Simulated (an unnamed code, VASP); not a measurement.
NiCl: VASP beside the unnamed code

```
Ni Cl
1.0
     3.06185    0.00000    0.00000
     0.00000    3.06185    0.00000
     0.00000    0.00000    3.06185
Ni Cl
1 1
Direct
  0.50000 0.50000 0.50000
  0.00000 0.00000 0.00000
```

Alike in both runs: functional r2SCAN; k mesh 5 × 5 × 5; no spin polarisation; Hubbard terms Ni d U = 2.0 eV.

The unnamed code relaxed the structure, and its values are those at the end. VASP's run is a single point on that final structure, the one shown.

|  | VASP | unnamed code |
| --- | --- | --- |
| version | VASP 6.6.1 | unnamed code |
| potentials or method | VASP PAW PBE potentials, release 64 (Ni, Cl) | PAW plane waves |
| plane-wave cutoff (eV) | 660 | 500 |
| occupations | fermi-dirac, width 0.1 eV | fermi-dirac |
| valence electrons in the cell | 17 | 25 |

VASP gave:

```
gap on the k mesh at the Fermi level (eV) : none
pressure (GPa)                            : -0.8
```

Q: What did the unnamed code give for the same quantities?

A: gap on the k mesh at the Fermi level (eV): none; pressure (GPa): 0.0.

VASP's potentials were made for PBE, not for r2SCAN. The programs project onto different local orbitals, so the same U acts differently, and such runs can settle in different states. A gap of «none» marks a metal or a gap that the smearing closes. VASP's potentials hold 17 valence electrons a cell and the unnamed code's 25, so a difference there can come from the potentials and not from the codes. The unnamed code's warnings: filled band counts differ across k points.

The k mesh is coarse, so the values compare programs but aren't converged.

Run times:

|  | VASP | unnamed code |
| --- | --- | --- |
| wall time | not given | 16 s |
| run on | 1 core | 1 thread |
| processor | Intel Xeon 8259CL | Arm Neoverse V1 |
| launch command | `mpirun -np 1 vasp_std > vasp.out` | `dft run input.yaml --threads 1 --pin off --max-ram 2560MiB --backend cpu --events-out ev --progress --plain --runs-dir out` |

Each run was timed once on a host shared with other jobs, which can slow it. The unnamed code's time covers its whole relaxation, of 8 steps. The unnamed code was a development build. These times show the scale of the cost.
